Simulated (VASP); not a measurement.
# FePt (P4/mmm) in VASP: a series of runs, part 2 of 2

VASP 6.6.1. Earlier steps stand in the parts before.

## Step 3: Single point, PBE, collinear spin, ferromagnetic start

File INCAR:

```
SYSTEM = FePt
ALGO = Normal ; EDIFF = 1E-6
ENCUT = 520 ; GGA = PE
ISIF = 2 ; ISMEAR = -1
ISPIN = 2 ; LASPH = .TRUE.
LCHARG = .FALSE. ; LMAXMIX = 4
LORBIT = 11 ; LREAL = .FALSE.
LWAVE = .FALSE. ; MAGMOM = 2.35 0.05
NBANDS = 20 ; NELM = 150
NUPDOWN = 2.1 ; PREC = Accurate
SIGMA = 0.05
```

File KPOINTS:

```
k-points
0
G
  10 10 7
  0 0 0
```

File POSCAR:

```
FePt
1.0
    2.7235000000      0.0000000000      0.0000000000
    0.0000000000      2.7235000000      0.0000000000
    0.0000000000      0.0000000000      3.7200000000
Fe Pt
1 1
Direct
    0.0000000000      0.0000000000      0.0000000000
    0.5000000000      0.5000000000      0.5000000000
```

Potentials or basis: VASP PAW PBE potentials, release 64 (Fe, Pt).

Command:

```sh
$ cat potpaw_PBE.64/Fe/POTCAR potpaw_PBE.64/Pt/POTCAR > POTCAR
$ mpirun -np 1 vasp_std > vasp.out
```

OUTCAR:

```text
SYSTEM = FePt
   EDIFF = 1E-6
   ENCUT = 520
   GGA = PE
   ISIF = 2
   ISMEAR = -1
   ISPIN = 2
   LASPH = .TRUE.
   LORBIT = 11
   LREAL = .FALSE.
   NELM = 150
   NUPDOWN = 2.1
   PREC = Accurate

 ion  position               nearest neighbor table
   1  0.000  0.000  0.000-   2 2.68   2 2.68   2 2.68   2 2.68   2 2.68   2 2.68   2 2.68   2 2.68

   2  0.500  0.500  0.500-   1 2.68   1 2.68   1 2.68   1 2.68   1 2.68   1 2.68   1 2.68   1 2.68

  LATTYP: Found a simple tetragonal cell.
 ALAT       =     2.7235000000
 C/A-ratio  =     1.3658894804

  Lattice vectors:

 A1 = (   2.7235000000,   0.0000000000,   0.0000000000)
 A2 = (   0.0000000000,   2.7235000000,   0.0000000000)
 A3 = (   0.0000000000,   0.0000000000,   3.7200000000)

Analysis of symmetry for initial positions (statically):
=====================================================================
 Subroutine PRICEL returns:
 Original cell was already a primitive cell.

 Routine SETGRP: Setting up the symmetry group for a
 simple tetragonal supercell.

 Subroutine GETGRP returns: Found 16 space group operations
 (whereof 16 operations were pure point group operations)
 out of a pool of 16 trial point group operations.

The static configuration has the point symmetry D_4h.

Analysis of symmetry for dynamics (positions and initial velocities):
=====================================================================
 Subroutine PRICEL returns:
 Original cell was already a primitive cell.

 Routine SETGRP: Setting up the symmetry group for a
 simple tetragonal supercell.

 Subroutine GETGRP returns: Found 16 space group operations
 (whereof 16 operations were pure point group operations)
 out of a pool of 16 trial point group operations.

The dynamic configuration has the point symmetry D_4h.

Analysis of structural, dynamic, and magnetic symmetry:
=====================================================================
 Subroutine PRICEL returns:
 Original cell was already a primitive cell.

[... 149 lines left out ...]
  ---------------------------------------------------
  free energy    TOTEN  =       -14.48382372 eV

  energy without entropy =      -14.45214676  energy(sigma->0) =      -14.46798524

 E-fermi :   8.9958     XC(G=0): -13.0759

 val. band max:        8.9881152746   @ k =   0.1000   0.1000   0.4286
 cond. band min:       8.2960064844   @ k =   0.4000   0.0000   0.4286
 fundamental gap:     -0.6921087903
 Fermi energy:         8.2944585490

 spin component 1

 k-point     1 :       0.0000    0.0000    0.0000
  band No.  band energies     occupation
      1      -0.8690      1.00000
      2       2.4264      1.00000
      3       2.5071      1.00000
      4       5.4854      1.00000
      5       5.4854      1.00000
      6       6.2352      1.00000
[... 541 lines left out ...]
     19      31.7154      0.00000
     20      31.9687      0.00000

 [... further k-points ...]

 spin component 2

 k-point     1 :       0.0000    0.0000    0.0000
  band No.  band energies     occupation
      1      -0.8446      1.00000
      2       2.5812      1.00000
      3       2.7137      1.00000
      4       6.0170      1.00000
      5       6.0170      1.00000
      6       7.5952      1.00000
[... 541 lines left out ...]
     19      31.8308      0.00000
     20      32.1055      0.00000

 [... further k-points ...]

------------------------ aborting loop because EDIFF is reached ----------------------------------------

  FORCE on cell =-STRESS in cart. coord.  units (eV):
  Direction    XX          YY          ZZ          XY          YZ          ZX
  --------------------------------------------------------------------------------------
  -------------------------------------------------------------------------------------
  Total       -1.1097004     -1.1097004     -0.2120054      0.0000000      0.0000000      0.0000000
  in kB      -64.4345260    -64.4345260    -12.3100479      0.0000000      0.0000000      0.0000000
  external PRESSURE =     -47.0597000 kB  Pullay stress =       0.0000000 kB

 VOLUME and BASIS-vectors are now :
 -----------------------------------------------------------------------------
  energy-cutoff  :      520.00
  volume of cell :       27.59
      direct lattice vectors                 reciprocal lattice vectors
     2.723500000  0.000000000  0.000000000     0.367174592  0.000000000  0.000000000
     0.000000000  2.723500000  0.000000000     0.000000000  0.367174592  0.000000000
     0.000000000  0.000000000  3.720000000     0.000000000  0.000000000  0.268817204

 POSITION                                       TOTAL-FORCE (eV/Angst)
 -----------------------------------------------------------------------------------
      0.00000      0.00000      0.00000         0.000000      0.000000      0.000000
      1.36175      1.36175      1.86000         0.000000      0.000000      0.000000
 -----------------------------------------------------------------------------------
    total drift:                               -0.000000      0.000000      0.000000

  FREE ENERGIE OF THE ION-ELECTRON SYSTEM (eV)
  ---------------------------------------------------
  free  energy   TOTEN  =       -14.4838237213 eV

  energy  without entropy=      -14.4521467623  energy(sigma->0) =      -14.46798524

 total charge

# of ion       s       p       d       tot
------------------------------------------
    1        0.399   0.439   6.192   7.030
    2        0.712   0.668   8.000   9.380
--------------------------------------------------
tot          1.111   1.108  14.192  16.410

 magnetization (x)

# of ion       s       p       d       tot
------------------------------------------
    1       -0.001  -0.012   2.130   2.117
    2       -0.028  -0.073   0.085  -0.016
--------------------------------------------------
tot         -0.029  -0.085   2.215   2.101
```

OSZICAR:

```text
N       E                     dE             d eps       ncg     rms          rms(c)
DAV:   1     0.921023931443E+02    0.92102E+02   -0.83557E+03  7184   0.992E+02
DAV:   2    -0.123717210706E+02   -0.10447E+03   -0.93250E+02  6852   0.216E+02
DAV:   3    -0.160254657361E+02   -0.36537E+01   -0.35254E+01  7788   0.461E+01
DAV:   4    -0.160683878601E+02   -0.42922E-01   -0.42883E-01  7580   0.424E+00
DAV:   5    -0.160695146650E+02   -0.11268E-02   -0.11268E-02  8008   0.773E-01    0.159E+01
DAV:   6    -0.175401316287E+02   -0.14706E+01   -0.10065E+01  7492   0.617E+01    0.225E+01
DAV:   7    -0.146413609545E+02    0.28988E+01   -0.75073E+00  8656   0.615E+01    0.765E+00
DAV:   8    -0.144939199795E+02    0.14744E+00   -0.41107E-01  9164   0.801E+00    0.256E+00
DAV:   9    -0.144848282536E+02    0.90917E-02   -0.47012E-02  9836   0.276E+00    0.115E+00
DAV:  10    -0.144842817322E+02    0.54652E-03   -0.31426E-03  9428   0.601E-01    0.456E-01
DAV:  11    -0.144837303589E+02    0.55137E-03   -0.50852E-04  8176   0.269E-01    0.125E-01
DAV:  12    -0.144838162175E+02   -0.85859E-04   -0.15273E-04  8844   0.184E-01    0.809E-02
DAV:  13    -0.144838186079E+02   -0.23904E-05   -0.12420E-05  8860   0.402E-02    0.277E-02
DAV:  14    -0.144838226257E+02   -0.40178E-05   -0.23055E-06  5516   0.238E-02    0.145E-02
DAV:  15    -0.144838237149E+02   -0.10892E-05   -0.13295E-06  4804   0.168E-02    0.455E-03
DAV:  16    -0.144838237213E+02   -0.63847E-08   -0.43177E-07  3620   0.799E-03
   1 F= -.14483824E+02 E0= -.14467985E+02  d E =-.316770E-01  mag=     2.1000
```

stdout:

```text
POSCAR found type information on POSCAR FePt
 POSCAR found :  2 types and       2 ions
 scaLAPACK will be used
 LDA part: xc-table for (Slater+PW92), standard interpolation
 POSCAR, INCAR and KPOINTS ok, starting setup
 FFT: planning ... GRIDC
 FFT: planning ... GRID_SOFT
 FFT: planning ... GRID
 WAVECAR not read
 entering main loop
```

Wall time 61 s (1 thread of Intel Xeon 8481C, shared host); peak memory 0.2 GiB.

Results:

```
Free energy                                           : -14.4838 eV
Pressure                                              : -4.7 GPa
Net moment                                            : 2.10 μB per cell
Site moments                                          : Fe +2.12; Pt -0.02 μB
Valence electrons inside the program's atomic spheres : Fe 7.03; Pt 9.38
```

Caveat: the stress differs along the axes, from -6 to -1 GPa; spin-orbit coupling is left out, which moves the levels of the heavy elements; the total moment is fixed, so each spin has its own Fermi level and the state may be an excited one.

## Step 4: Single point, PBE, collinear spin, ferromagnetic start

File INCAR:

```
ALGO     = Normal         # electronic algorithm
EDIFF    = 1E-7           # SCF threshold, eV
ENCUT    = 520            # plane-wave cutoff, eV
GGA      = PE             # functional
ISIF     = 2              # what is computed and relaxed
ISMEAR   = -1             # smearing method
ISPIN    = 2              # spin polarisation
LASPH    = True           # aspherical terms in the spheres
LCHARG   = False          # write CHGCAR
LMAXMIX  = 4              # l up to which the mixer works
LORBIT   = 11             # projections on sites
LREAL    = False          # projectors in reciprocal space
LWAVE    = False          # write WAVECAR
MAGMOM   = 2.93 0.25      # initial moments
NBANDS   = 20             # bands
NELM     = 150            # most SCF steps
NUPDOWN  = 2.8            # fixed moment
PREC     = Accurate       # precision mode
SIGMA    = 0.05           # smearing width, eV
```

File KPOINTS:

```
k-points
0
Gamma
  10 10 7
```

POSCAR is that of step 3.

Potentials or basis: VASP PAW PBE potentials, release 64 (Fe, Pt).

Command:

```sh
$ cat potpaw_PBE.64/Fe/POTCAR potpaw_PBE.64/Pt/POTCAR > POTCAR
$ mpirun -np 1 vasp_std > vasp.out
```

OUTCAR:

```text
EDIFF = 1E-7
   ENCUT = 520
   GGA = PE
   ISIF = 2
   ISMEAR = -1
   ISPIN = 2
   LASPH = True
   LORBIT = 11
   LREAL = False
   NELM = 150
   NUPDOWN = 2.8
   PREC = Accurate

 ion  position               nearest neighbor table
   1  0.000  0.000  0.000-   2 2.68   2 2.68   2 2.68   2 2.68   2 2.68   2 2.68   2 2.68   2 2.68

   2  0.500  0.500  0.500-   1 2.68   1 2.68   1 2.68   1 2.68   1 2.68   1 2.68   1 2.68   1 2.68

  LATTYP: Found a simple tetragonal cell.
 ALAT       =     2.7235000000
 C/A-ratio  =     1.3658894804

  Lattice vectors:

 A1 = (   2.7235000000,   0.0000000000,   0.0000000000)
 A2 = (   0.0000000000,   2.7235000000,   0.0000000000)
 A3 = (   0.0000000000,   0.0000000000,   3.7200000000)

Analysis of symmetry for initial positions (statically):
=====================================================================
 Subroutine PRICEL returns:
 Original cell was already a primitive cell.

 Routine SETGRP: Setting up the symmetry group for a
 simple tetragonal supercell.

 Subroutine GETGRP returns: Found 16 space group operations
 (whereof 16 operations were pure point group operations)
 out of a pool of 16 trial point group operations.

The static configuration has the point symmetry D_4h.

Analysis of symmetry for dynamics (positions and initial velocities):
=====================================================================
 Subroutine PRICEL returns:
 Original cell was already a primitive cell.

 Routine SETGRP: Setting up the symmetry group for a
 simple tetragonal supercell.

 Subroutine GETGRP returns: Found 16 space group operations
 (whereof 16 operations were pure point group operations)
 out of a pool of 16 trial point group operations.

The dynamic configuration has the point symmetry D_4h.

Analysis of structural, dynamic, and magnetic symmetry:
=====================================================================
 Subroutine PRICEL returns:
 Original cell was already a primitive cell.

 Routine SETGRP: Setting up the symmetry group for a
 simple tetragonal supercell.

 Subroutine GETGRP returns: Found 16 space group operations
 (whereof 16 operations were pure point group operations)
 out of a pool of 16 trial point group operations.

The overall configuration has the point symmetry D_4h.

 Subroutine INISYM returns: Found 16 space group operations
 (whereof 16 operations are pure point group operations),
 and found     1 'primitive' translations

----------------------------------------------------------------------------------------

                                     Primitive cell

  volume of cell :      27.5929

  direct lattice vectors                    reciprocal lattice vectors
     2.723500000  0.000000000  0.000000000     0.367174592  0.000000000  0.000000000
     0.000000000  2.723500000  0.000000000     0.000000000  0.367174592  0.000000000
     0.000000000  0.000000000  3.720000000     0.000000000  0.000000000  0.268817204

  length of vectors
     2.723500000  2.723500000  3.720000000     0.367174592  0.367174592  0.268817204

  position of ions in fractional coordinates (direct lattice)
     0.000000000  0.000000000  0.000000000
     0.500000000  0.500000000  0.500000000

  ion indices of the primitive-cell ions
   primitive index   ion index
[... 66 lines left out ...]
   ISTART =      0    job   : 0-new  1-cont  2-samecut
   ICHARG =      2    charge: 1-file 2-atom 10-const
   ISPIN  =      2    spin polarized calculation?
   LNONCOLLINEAR =      F non collinear calculations
   LSORBIT =      F    spin-orbit coupling
   LASPH  =      T    aspherical Exc in radial PAW
   ENCUT  =  520.0 eV  38.22 Ry    6.18 a.u.   5.06  5.06  6.92*2*pi/ulx,y,z
   NELM   =    150;   NELMIN=  2; NELMDL= -5     # of ELM steps
   EDIFF  = 0.1E-06   stopping-criterion for ELM
   LREAL  =      F    real-space projection
   EDIFFG = 0.1E-05   stopping-criterion for IOM
   NSW    =      0    number of steps for IOM
   IBRION =     -1    ionic relax: 0-MD 1-quasi-New 2-CG
   NFREE  =      0    steps in history (QN), initial steepest desc. (CG)
   ISIF   =      2    stress and relaxation
   ISYM   =      2    0-nonsym 1-usesym 2-fastsym
   POTIM  = 0.5000    time-step for ionic-motion
   TEBEG  =    0.0;   TEEND  =   0.0 temperature during run
   PSTRESS=    0.0 pullay stress
   NELECT =      18.0000    total number of electrons
   NUPDOWN=       2.8000    fix difference up-down
   EMIN   =  10.00;   EMAX   =-10.00  energy-range for DOS
   EFERMI =   0.00;   METHOD = LEGACY
   ISMEAR =    -1;   SIGMA  =   0.05  broadening in eV -4-tet -1-fermi 0-gaus
   EFERMI_NEDOS =   21; number of points for ismear=-14 and -15
   IALGO  =     38    algorithm
   IMIX   =      4    mixing-type and parameters
     AMIX     =   0.40;   BMIX     =  1.00
     AMIX_MAG =   1.60;   BMIX_MAG =  1.00
  volume/ion in A,a.u.               =      13.80        93.10
  Fermi-wavevector in a.u.,A,eV,Ry     =   1.419819  2.683070 27.427809  2.015887
  Thomas-Fermi vector in A             =   2.540800
   LORBIT       =     11    0 simple, 1 ext, 2 COOP (PROOUT), +10 PAW based schemes
   GGA     = PE    functional components
   LHFCALC =     F    Hartree Fock is set to
   AEXX    =    0.0000 exact exchange contribution
   IVDW    =     0    specifies the selected vdW correction
   LEPSILON=     F    determine dielectric tensor
   LRPA    =     F    only Hartree local field effects (RPA)
 spin polarized calculation
  energy-cutoff  :      520.00
  volume of cell :       27.59
 maximum number of plane-waves:       758
   NGX = 11   NGY = 11   NGZ = 13

 number of electron      17.9999997 magnetization       2.7999920

 Free energy of the ion-electron system (eV)
  ---------------------------------------------------
  ext. energy  EPLUGINS =         0.00000000
  ---------------------------------------------------
  free energy    TOTEN  =       -14.71861715 eV

  energy without entropy =      -14.69968528  energy(sigma->0) =      -14.70915122

 E-fermi :   8.9032     XC(G=0): -13.0638

 val. band max:        8.8759349853   @ k =   0.3000   0.3000   0.1429
 cond. band min:       8.3401510170   @ k =   0.4000   0.3000   0.0000
 fundamental gap:     -0.5357839683
 Fermi energy:         8.3336884786

 spin component 1

 k-point     1 :       0.0000    0.0000    0.0000
  band No.  band energies     occupation
      1      -0.8761      1.00000
      2       2.3975      1.00000
      3       2.5119      1.00000
      4       5.3480      1.00000
      5       5.3480      1.00000
      6       6.0175      1.00000
[... 541 lines left out ...]
     19      31.7153      0.00000
     20      31.9521      0.00000

 [... further k-points ...]

 spin component 2

 k-point     1 :       0.0000    0.0000    0.0000
  band No.  band energies     occupation
      1      -0.8070      1.00000
      2       2.7448      1.00000
      3       2.8277      1.00000
      4       6.2132      1.00000
      5       6.2132      1.00000
      6       7.7692      1.00000
[... 541 lines left out ...]
     19      31.8637      0.00000
     20      32.1613      0.00000

 [... further k-points ...]

------------------------ aborting loop because EDIFF is reached ----------------------------------------

  FORCE on cell =-STRESS in cart. coord.  units (eV):
  Direction    XX          YY          ZZ          XY          YZ          ZX
  --------------------------------------------------------------------------------------
  -------------------------------------------------------------------------------------
  Total       -0.3544034     -0.3544034      0.4954264      0.0000000      0.0000000      0.0000000
  in kB      -20.5783629    -20.5783629     28.7668342      0.0000000      0.0000000      0.0000000
  external PRESSURE =      -4.1299638 kB  Pullay stress =       0.0000000 kB

 VOLUME and BASIS-vectors are now :
 -----------------------------------------------------------------------------
  energy-cutoff  :      520.00
  volume of cell :       27.59
      direct lattice vectors                 reciprocal lattice vectors
     2.723500000  0.000000000  0.000000000     0.367174592  0.000000000  0.000000000
     0.000000000  2.723500000  0.000000000     0.000000000  0.367174592  0.000000000
     0.000000000  0.000000000  3.720000000     0.000000000  0.000000000  0.268817204

 POSITION                                       TOTAL-FORCE (eV/Angst)
 -----------------------------------------------------------------------------------
      0.00000      0.00000      0.00000         0.000000      0.000000      0.000000
      1.36175      1.36175      1.86000         0.000000      0.000000      0.000000
 -----------------------------------------------------------------------------------
    total drift:                               -0.000000      0.000000      0.000000

  FREE ENERGIE OF THE ION-ELECTRON SYSTEM (eV)
  ---------------------------------------------------
  free  energy   TOTEN  =       -14.7186171506 eV

  energy  without entropy=      -14.6996852848  energy(sigma->0) =      -14.70915122

 total charge

# of ion       s       p       d       tot
------------------------------------------
    1        0.403   0.445   6.158   7.006
    2        0.712   0.664   8.036   9.412
--------------------------------------------------
tot          1.116   1.109  14.194  16.419

 magnetization (x)

# of ion       s       p       d       tot
------------------------------------------
    1        0.001  -0.013   2.645   2.633
    2       -0.031  -0.080   0.272   0.161
--------------------------------------------------
tot         -0.031  -0.093   2.917   2.794
```

Wall time 60 s (1 thread of Intel Xeon 8481C, shared host); peak memory 0.2 GiB.

What came out:

```
Free energy                                           : -14.7186 eV
Pressure                                              : -0.4 GPa
Net moment                                            : 2.80 μB per cell
Site moments                                          : Fe +2.63; Pt +0.16 μB
Valence electrons inside the program's atomic spheres : Fe 7.01; Pt 9.41
```

Stress tensor (GPa, compression positive):
```
-2.06  0.00  0.00
 0.00 -2.06  0.00
 0.00  0.00  2.88
```

Caveat: spin-orbit coupling is left out, which moves the levels of the heavy elements; the total moment is fixed, so each spin has its own Fermi level and the state may be an excited one.

## Step 5: Overview

| fixed moment (μB) | pressure (GPa) | moment (μB) |
| --- | --- | --- |
| 1.4 | -8.7 | 1.40 |
| 2.1 | -4.7 | 2.10 |
| 2.8 | -0.4 | 2.80 |

Alike in all rows: task single point; level PBE; potentials or basis VASP PAW PBE potentials, release 64 (Fe, Pt); spin collinear, ferromagnetic start; cell as given; k mesh 10 × 10 × 7; cutoff (eV) 520; smearing fermi-dirac 0.05 eV.

Caveats: spin-orbit coupling is left out, which moves the levels of the heavy elements; the total moment is fixed, so each spin has its own Fermi level and the state may be an excited one; the stress differs along the axes, from -11 to -5 GPa (at least some runs); the stress differs along the axes, from -6 to -1 GPa (at least some runs).

Total energies depend on the potentials used, so only differences within one code and one set of settings carry meaning.
